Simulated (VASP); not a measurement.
# Nb3C2 in VASP: a series of runs

The runs below take Nb3C2 through single point, with PBE.

All numbers are computed with VASP 6.6.1; they aren't measurements. Logs are shortened: lines on timing, memory, paths and dates and some standing lists are left out, and cuts for length are marked.

**1. The cell of the first run**

The typed cell holds 10 atoms: a = 4.471 Å, b = 4.440 Å, c = 6.965 Å, α = 108.24°, β = 89.99°, γ = 90.04°.

**2. Single point, PBE**

INCAR

```
ALGO = Normal ; EDIFF = 1E-6
ENCUT = 520 ; GGA = PE
ISIF = 2 ; ISMEAR = 0
LASPH = True ; LCHARG = False
LREAL = False ; LWAVE = False
NBANDS = 58 ; NELM = 80
PREC = Accurate ; SIGMA = 0.1
```

KPOINTS

```
k-points
0
Gamma
  4 4 2
```

POSCAR

```
Nb3C2
1.0
    4.4697496516      0.0813352596      0.0842370444
   -0.0793952263      4.4336781690     -0.2218441882
   -0.0919681704     -1.8489235250      6.7146645669
Nb C
6 4
Direct
    0.4999749565      0.8663484630      0.9735634109
    0.4999952771      0.1999595611      0.6501015828
    0.0000185235      0.3702925112     -0.0127363699
    0.4999778623      0.5337935038      0.3264050475
    0.0000031732      0.6999509729      0.6499978608
    0.0000885389      1.0297482347      0.3127190501
   -0.0000104650      0.8685358044     -0.0157032650
   -0.0000076081      0.1999741137      0.6499812432
    0.5000039018      0.6999356840      0.6499909134
   -0.0000441602      0.5314611510      0.3156805260
```

Potentials or basis: VASP PAW PBE potentials, release 64 (Nb_sv, C).

Launch:

```bash
cat potpaw_PBE.64/Nb_sv/POTCAR potpaw_PBE.64/C/POTCAR > POTCAR
mpirun -np 1 vasp_std > vasp.out
```

OUTCAR:

```text
EDIFF = 1E-6
   ENCUT = 520
   GGA = PE
   ISIF = 2
   ISMEAR = 0
   LASPH = True
   LREAL = False
   NELM = 80
   PREC = Accurate

 ion  position               nearest neighbor table
   1  0.500  0.866  0.974-   9 2.14   7 2.24   7 2.24
   2  0.500  0.200  0.650-   9 2.22   9 2.22   8 2.24   8 2.24
   3  0.000  0.370  0.987-  10 2.17   7 2.22   7 2.22   8 2.23
   4  0.500  0.534  0.326-   9 2.14  10 2.24  10 2.24
   5  0.000  0.700  0.650-   7 2.21  10 2.21   8 2.22   8 2.22   9 2.24   9 2.24
   6  0.000  0.030  0.313-   7 2.17  10 2.22  10 2.22   8 2.23
   7  1.000  0.869  0.984-   6 2.17   5 2.21   3 2.22   3 2.22   1 2.24   1 2.24
   8  1.000  0.200  0.650-   5 2.22   5 2.22   6 2.23   3 2.23   2 2.24   2 2.24
   9  0.500  0.700  0.650-   1 2.14   4 2.14   2 2.22   2 2.22   5 2.24   5 2.24
  10  1.000  0.531  0.316-   3 2.17   5 2.21   6 2.22   6 2.22   4 2.24   4 2.24

  LATTYP: Found a triclinic cell.
 ALAT       =     4.4399347464
 B/A-ratio  =     1.5687567104
 C/A-ratio  =     1.0070605612
 COS(alpha) =     0.0001337728
 COS(beta)  =     0.0006523164
 COS(gamma) =     0.3130108401

  Lattice vectors:

 A1 = (  -0.0793952263,   4.4336781690,  -0.2218441882)
 A2 = (   0.0919681704,   1.8489235250,  -6.7146645669)
 A3 = (  -4.4697496516,  -0.0813352596,  -0.0842370444)

Analysis of symmetry for initial positions (statically):
=====================================================================
 Subroutine PRICEL returns:
 Original cell was already a primitive cell.

 Routine SETGRP: Setting up the symmetry group for a
 triclinic supercell.

 Subroutine GETGRP returns: Found  1 space group operations
 (whereof  1 operations were pure point group operations)
 out of a pool of  2 trial point group operations.

The static configuration has the point symmetry C_1 .

Analysis of symmetry for dynamics (positions and initial velocities):
=====================================================================
 Subroutine PRICEL returns:
 Original cell was already a primitive cell.

 Routine SETGRP: Setting up the symmetry group for a
 triclinic supercell.

 Subroutine GETGRP returns: Found  1 space group operations
 (whereof  1 operations were pure point group operations)
 out of a pool of  2 trial point group operations.

The dynamic configuration has the point symmetry C_1 .

 Subroutine INISYM returns: Found  1 space group operations
 (whereof  1 operations are pure point group operations),
 and found     1 'primitive' translations

----------------------------------------------------------------------------------------

                                     Primitive cell

  volume of cell :     131.3258

  direct lattice vectors                    reciprocal lattice vectors
     4.469749652  0.081335260  0.084237044     0.223569899  0.004214823  0.004222728
    -0.079395226  4.433678169 -0.221844188    -0.005344624  0.228596543  0.062872238
    -0.091968170 -1.848923525  6.714664567    -0.002981317  0.007499670  0.150952013

  length of vectors
     4.471283177  4.439934746  6.965177427     0.223649493  0.237145236  0.151167600

  position of ions in fractional coordinates (direct lattice)
     0.499974956  0.866348463  0.973563411
     0.499995277  0.199959561  0.650101583
     0.000018524  0.370292511  0.987263630
     0.499977862  0.533793504  0.326405048
     0.000003173  0.699950973  0.649997861
     0.000088539  0.029748235  0.312719050
     0.999989535  0.868535804  0.984296735
     0.999992392  0.199974114  0.649981243
     0.500003902  0.699935684  0.649990913
     0.999955840  0.531461151  0.315680526

  ion indices of the primitive-cell ions
   primitive index   ion index
                 1           1
                 2           2
                 3           3
                 4           4
                 5           5
                 6           6
                 7           7
                 8           8
                 9           9
                10          10

----------------------------------------------------------------------------------------

 KPOINTS: k-points

Automatic generation of k-mesh.
 Grid dimensions read from file:
 generate k-points for:    4    4    2

 Generating k-lattice:

  Cartesian coordinates                     Fractional coordinates (reciprocal lattice)
     0.055892475  0.001053706  0.001055682     0.250000000  0.000000000  0.000000000
    -0.001336156  0.057149136  0.015718060    -0.000000000  0.250000000  0.000000000
    -0.001490658  0.003749835  0.075476006     0.000000000  0.000000000  0.500000000

  Length of vectors
     0.055912373  0.059286309  0.075583800

  Shift w.r.t. Gamma in fractional coordinates (k-lattice)
     0.000000000  0.000000000  0.000000000

 Subroutine IBZKPT returns following result:
 ===========================================

 Found     20 irreducible k-points:

 Following reciprocal coordinates:
            Coordinates               Weight
  0.000000  0.000000  0.000000      1.000000
  0.250000  0.000000  0.000000      2.000000
  0.500000  0.000000  0.000000      1.000000
  0.000000  0.250000  0.000000      2.000000
  0.250000  0.250000  0.000000      2.000000
  0.500000  0.250000  0.000000      2.000000
[... 12 lines left out ...]
  0.250000  0.500000  0.500000      2.000000
  0.500000  0.500000  0.500000      1.000000
   k-points           NKPTS =     20   k-points in BZ     NKDIM =     20   number of bands    NBANDS=     58
   number of dos      NEDOS =    301   number of ions     NIONS =     10
   total plane-waves  NPLWV =  69984
   dimension x,y,z NGX =    36 NGY =   36 NGZ =   54
   dimension x,y,z NGXF=    72 NGYF=   72 NGZF=  108
   ions per type =               6   4
   NGX,Y,Z   is equivalent  to a cutoff of  13.39, 13.48, 12.89 a.u.
   NGXF,Y,Z  is equivalent  to a cutoff of  26.77, 26.96, 25.78 a.u.
 SYSTEM =  unknown system
   PREC   = accura    normal or accurate (medium, high low for compatibility)
   ISTART =      0    job   : 0-new  1-cont  2-samecut
   ICHARG =      2    charge: 1-file 2-atom 10-const
   ISPIN  =      1    spin polarized calculation?
   LNONCOLLINEAR =      F non collinear calculations
   LSORBIT =      F    spin-orbit coupling
   LASPH  =      T    aspherical Exc in radial PAW
   ENCUT  =  520.0 eV  38.22 Ry    6.18 a.u.   8.31  8.26 12.95*2*pi/ulx,y,z
   NELM   =     80;   NELMIN=  2; NELMDL= -5     # of ELM steps
   EDIFF  = 0.1E-05   stopping-criterion for ELM
   LREAL  =      F    real-space projection
   EDIFFG = 0.1E-04   stopping-criterion for IOM
   NSW    =      0    number of steps for IOM
   IBRION =     -1    ionic relax: 0-MD 1-quasi-New 2-CG
   NFREE  =      0    steps in history (QN), initial steepest desc. (CG)
   ISIF   =      2    stress and relaxation
   ISYM   =      2    0-nonsym 1-usesym 2-fastsym
   POTIM  = 0.5000    time-step for ionic-motion
   TEBEG  =    0.0;   TEEND  =   0.0 temperature during run
   PSTRESS=    0.0 pullay stress
   NELECT =      94.0000    total number of electrons
   NUPDOWN=      -1.0000    fix difference up-down
   EMIN   =  10.00;   EMAX   =-10.00  energy-range for DOS
   EFERMI =   0.00;   METHOD = LEGACY
   ISMEAR =     0;   SIGMA  =   0.10  broadening in eV -4-tet -1-fermi 0-gaus
   EFERMI_NEDOS =   21; number of points for ismear=-14 and -15
   IALGO  =     38    algorithm
   IMIX   =      4    mixing-type and parameters
     AMIX     =   0.40;   BMIX     =  1.00
     AMIX_MAG =   1.60;   BMIX_MAG =  1.00
  volume/ion in A,a.u.               =      13.13        88.62
  Fermi-wavevector in a.u.,A,eV,Ry     =   1.464426  2.767364 29.178290  2.144544
  Thomas-Fermi vector in A             =   2.580404
   LORBIT       =      0    0 simple, 1 ext, 2 COOP (PROOUT), +10 PAW based schemes
   GGA     = PE    functional components
   LHFCALC =     F    Hartree Fock is set to
   AEXX    =    0.0000 exact exchange contribution
   IVDW    =     0    specifies the selected vdW correction
   LEPSILON=     F    determine dielectric tensor
   LRPA    =     F    only Hartree local field effects (RPA)
 non-spin polarized calculation
 Gauss-broadening in eV      SIGMA  =   0.10
  energy-cutoff  :      520.00
  volume of cell :      131.33
 maximum number of plane-waves:      3556
 NGX is ok and might be reduce to    36

 number of electron      94.0000004 magnetization

 Free energy of the ion-electron system (eV)
  ---------------------------------------------------
  ext. energy  EPLUGINS =         0.00000000
  ---------------------------------------------------
  free energy    TOTEN  =      -102.44942518 eV

  energy without entropy =     -102.41966046  energy(sigma->0) =     -102.43454282

 E-fermi :  11.2755     XC(G=0): -12.6344

 val. band max:       11.2399469742   @ k =   0.5000   0.2500   0.0000
 cond. band min:      11.2819435000   @ k =   0.5000   0.2500   0.5000
 fundamental gap:      0.0419965258
 Fermi energy:        11.2755329262

 k-point     1 :       0.0000    0.0000    0.0000
  band No.  band energies     occupation
      1     -44.2998      2.00000
      2     -43.7724      2.00000
      3     -43.7045      2.00000
      4     -43.6727      2.00000
      5     -43.5856      2.00000
      6     -43.5814      2.00000
[... 50 lines left out ...]
     57      14.3721      0.00000
     58      14.5749      0.00000

 k-point     2 :       0.2500    0.0000    0.0000
  band No.  band energies     occupation
      1     -44.2976      2.00000
      2     -43.7618      2.00000
      3     -43.7031      2.00000
      4     -43.6802      2.00000
      5     -43.5910      2.00000
      6     -43.5827      2.00000
[... 50 lines left out ...]
     57      14.2151      0.00000
     58      14.3224      0.00000
[... 1035 lines left out ...]
     57      13.9734      0.00000
     58      14.3038      0.00000

 k-point    20 :       0.5000    0.5000    0.5000
  band No.  band energies     occupation
      1     -44.2939      2.00000
      2     -43.7253      2.00000
      3     -43.7246      2.00000
      4     -43.6789      2.00000
      5     -43.5974      2.00000
      6     -43.5950      2.00000
[... 50 lines left out ...]
     57      14.2398      0.00000
     58      14.3052      0.00000

------------------------ aborting loop because EDIFF is reached ----------------------------------------

  FORCE on cell =-STRESS in cart. coord.  units (eV):
  Direction    XX          YY          ZZ          XY          YZ          ZX
  --------------------------------------------------------------------------------------
  -------------------------------------------------------------------------------------
  Total       -0.1880668     -0.3341322     -0.4700137      0.0449991     -0.0267760      0.0104642
  in kB       -2.2944188     -4.0764199     -5.7341772      0.5489899     -0.3266683      0.1276633
  external PRESSURE =      -4.0350053 kB  Pullay stress =       0.0000000 kB

 VOLUME and BASIS-vectors are now :
 -----------------------------------------------------------------------------
  energy-cutoff  :      520.00
  volume of cell :      131.33
      direct lattice vectors                 reciprocal lattice vectors
     4.469749652  0.081335260  0.084237044     0.223569899  0.004214823  0.004222728
    -0.079395226  4.433678169 -0.221844188    -0.005344624  0.228596543  0.062872238
    -0.091968170 -1.848923525  6.714664567    -0.002981317  0.007499670  0.150952013

 POSITION                                       TOTAL-FORCE (eV/Angst)
 -----------------------------------------------------------------------------------
      2.07644      2.08173      6.38707         0.003170     -0.002152     -0.008610
      2.15919     -0.27476      4.36297         0.000352      0.002753     -0.003781
     -0.12011     -0.18362      6.54700        -0.001244     -0.001159      0.002461
      2.16238      1.80384      2.11540         0.000870     -0.000305      0.011534
     -0.11534      1.90156      4.20924        -0.000571      0.000315     -0.002099
     -0.03073     -0.44629      2.09321        -0.002777     -0.001606     -0.000530
      4.31022      2.11225      6.50078        -0.000987      0.001592      0.000951
      4.39406     -0.23381      4.40428         0.000052      0.000434     -0.000272
      2.11954      1.94217      4.25131        -0.000259      0.000130     -0.001140
      4.39832      1.85399      2.08602         0.001394     -0.000001      0.001485
 -----------------------------------------------------------------------------------
    total drift:                               -0.000010     -0.000046     -0.000184

  FREE ENERGIE OF THE ION-ELECTRON SYSTEM (eV)
  ---------------------------------------------------
  free  energy   TOTEN  =      -102.4494251834 eV

  energy  without entropy=     -102.4196604620  energy(sigma->0) =     -102.43454282
```

It took 91 s on 1 thread of Intel Xeon 6975P-C (Granite Rapids), shared host; peak memory 0.3 GiB.

What came out:

* Free energy: -102.4494 eV
* Pressure: -0.4 GPa
* Largest force: 0.012 eV/Å
* Band gap on the k mesh: zero (bands 47 and 48 overlap by 0.80 eV)

Forces on the atoms (eV/Å):
```
Nb   0.003 -0.002 -0.009
Nb   0.000  0.003 -0.004
Nb  -0.001 -0.001  0.002
Nb   0.001  0.000  0.012
Nb  -0.001  0.000 -0.002
Nb  -0.003 -0.002 -0.001
C   -0.001  0.002  0.001
C    0.000  0.000  0.000
C    0.000  0.000 -0.001
C    0.001  0.000  0.001
```

Caveat: the k points lie up to 0.47 Å⁻¹ apart, too coarse for converged energies and pressures of a metal.

**3. Single point, PBE**

INCAR

```
SYSTEM = Nb3C2
  PREC = Accurate
  ENCUT = 520
  EDIFF = 1E-6
  ISMEAR = 0
  SIGMA = 0.1
  LREAL = .False.
  LASPH = .True.
  NELM = 100
  ALGO = Normal
  ISIF = 2
  LWAVE = .False.
  LCHARG = .False.
  GGA = PE
  NBANDS = 58
```

KPOINTS

```
Automatic mesh
0
Gamma
  4 4 4
  0 0 0
```

POSCAR

```
Nb3C2
1.0
    4.4363711020      0.0000000000     -0.0151865313
    0.0000000000      4.4761161241      0.0000000000
   -2.2010529615      0.0000000000      6.6208353368
Nb C
6 4
Direct
    0.8378747801      0.5000000000      0.6759103055
    0.5000000000      0.5000000000      0.0000000000
    0.3314844625      0.0000000000      0.6629097727
    0.1621252199      0.5000000000      0.3240896945
    0.0000000000      0.0000000000      0.0000000000
    0.6685155375      0.0000000000      0.3370902273
    0.8331214165      0.0000000000      0.6661266552
    0.5000000000      0.0000000000      0.0000000000
    0.0000000000      0.5000000000      0.0000000000
    0.1668785835      0.0000000000      0.3338733448
```

Potentials or basis: VASP PAW PBE potentials, release 64 (Nb_sv, C).

Launch:

```bash
cat potpaw_PBE.64/Nb_sv/POTCAR potpaw_PBE.64/C/POTCAR > POTCAR
mpirun -np 1 vasp_std > vasp.out
```

Wall time 2.6 min (1 thread of Intel Xeon 6975P-C (Granite Rapids), shared host); peak memory 0.32 GiB.

The run converged. Its results:

```
Free energy            : -102.4905 eV
Pressure               : -0.5 GPa
Largest force          : 0.023 eV/Å
Band gap on the k mesh : zero (bands 47 and 48 overlap by 0.81 eV)
```

Forces in eV/Å, atoms in the order of the input:
```
Nb   0.006  0.000  0.010
Nb   0.000  0.000  0.000
Nb  -0.003  0.000 -0.023
Nb  -0.006  0.000 -0.010
Nb   0.000  0.000  0.000
Nb   0.003  0.000  0.023
C   -0.002  0.000 -0.019
C    0.000  0.000  0.000
C    0.000  0.000  0.000
C    0.002  0.000  0.019
```

Stress tensor (GPa, compression positive):
```
-0.42  0.00  0.08
 0.00 -0.57  0.00
 0.08  0.00 -0.57
```

Levels at points of the mesh, in eV from the Fermi level:
| k point | band 43 | band 44 | band 45 | band 46 | band 47 | band 48 | band 49 | band 50 | band 51 | band 52 |
| --- | --- | --- | --- | --- | --- | --- | --- | --- | --- | --- |
| (0.00, 0.00, 0.00) | -1.20 | -0.72 | -0.61 | -0.40 | -0.40 | -0.37 | -0.21 | 0.99 | 1.02 | 1.13 |
| (0.50, 0.00, 0.00) | -1.81 | -1.77 | -0.30 | -0.20 | 0.16 | 0.19 | 0.40 | 1.22 | 1.55 | 1.61 |
| (0.00, 0.50, 0.00) | -1.49 | -1.40 | -1.40 | -0.70 | -0.08 | 0.06 | 0.69 | 1.00 | 1.58 | 1.72 |
| (0.50, 0.50, 0.00) | -1.00 | -0.91 | -0.60 | -0.60 | -0.29 | 0.15 | 1.71 | 1.85 | 1.87 | 2.02 |
| (0.00, 0.00, 0.50) | -1.54 | -1.52 | -1.24 | -0.90 | -0.72 | 0.14 | 0.75 | 1.13 | 1.52 | 1.61 |
| (0.50, 0.00, 0.50) | -1.80 | -1.77 | -0.31 | -0.20 | 0.15 | 0.19 | 0.40 | 1.22 | 1.54 | 1.60 |
| (0.00, 0.50, 0.50) | -1.70 | -1.51 | -0.97 | -0.33 | 0.37 | 0.61 | 0.63 | 0.93 | 1.18 | 1.19 |
| (0.50, 0.50, 0.50) | -1.01 | -0.91 | -0.61 | -0.60 | -0.29 | 0.15 | 1.70 | 1.85 | 1.87 | 2.01 |

Caveat: the k points lie up to 0.37 Å⁻¹ apart, too coarse for converged energies and pressures of a metal.

The gap in the log of VASP goes by the Fermi energy; the results here count the filled bands.